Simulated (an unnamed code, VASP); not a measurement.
## SnSe in VASP and in the unnamed code

```
Sn Se
1.0
    11.43531    0.00000    0.00000
     0.00000    4.15450    0.00000
     0.00000    0.00000    4.35612
Sn Se
4 4
Direct
  0.11826 0.25000 0.09375
  0.38174 0.75000 0.59375
  0.61826 0.25000 0.40625
  0.88174 0.75000 0.90625
  0.85750 0.25000 0.47689
  0.64250 0.75000 0.97689
  0.35750 0.25000 0.02311
  0.14250 0.75000 0.52311
```

Alike in both runs: task single point; functional PBEsol; k mesh 2 × 4 × 4; occupations gaussian, width 0.02 eV; no spin polarisation.

|  | VASP | unnamed code |
| --- | --- | --- |
| version | VASP 6.6.1 | unnamed code |
| potentials or method | VASP PAW PBE potentials, release 64 (Sn_d, Se) | scalar-relativistic, plane waves, PAW |
| plane-wave cutoff (eV) | 520 | 420 |
| valence electrons in the cell | 80 | 120 |

|  | VASP | unnamed code | unnamed code less VASP |
| --- | --- | --- | --- |
| gap on the k mesh at the Fermi level (eV) | 0.72 | 0.73 | +0.008 |
| least direct gap on the mesh (eV) | 1.10 | 1.11 | +0.011 |
| pressure (GPa) | 0.0 | 0.0 | -0.05 |
| traceless stress, the component that is largest in VASP (GPa) | 0.45 | 0.44 | -0.017 |
| rms of the force components (eV/Å) | 0.013 | 0.020 | +0.0068 |

VASP's potentials were made for PBE, not for PBEsol. Atom by atom the forces differ by 0.009 eV/Å (rms over components). The functional is the same, so the differences come from potentials, cutoffs and numerics. VASP's potentials hold 80 valence electrons a cell and the unnamed code's 120, so a difference there can come from the potentials and not from the codes.

Cost of the runs:

|  | VASP | unnamed code |
| --- | --- | --- |
| wall time | not given | 2.9 s |
| run on | 1 core | 4 threads |
| processor | Intel Xeon Platinum 8259CL (Skylake/Cascade Lake) | AMD EPYC 9R45 (Zen 5) |
| launch command | `mpirun -np 1 vasp_std > vasp.out` | `dft run input.yaml --threads 4 --pin off --max-ram 10240MiB --backend cpu --events-out ev --progress --plain --runs-dir out` |

Each run was timed once on a shared host, so it is rough. A time includes anything else that the run computed. The unnamed code was a development build.
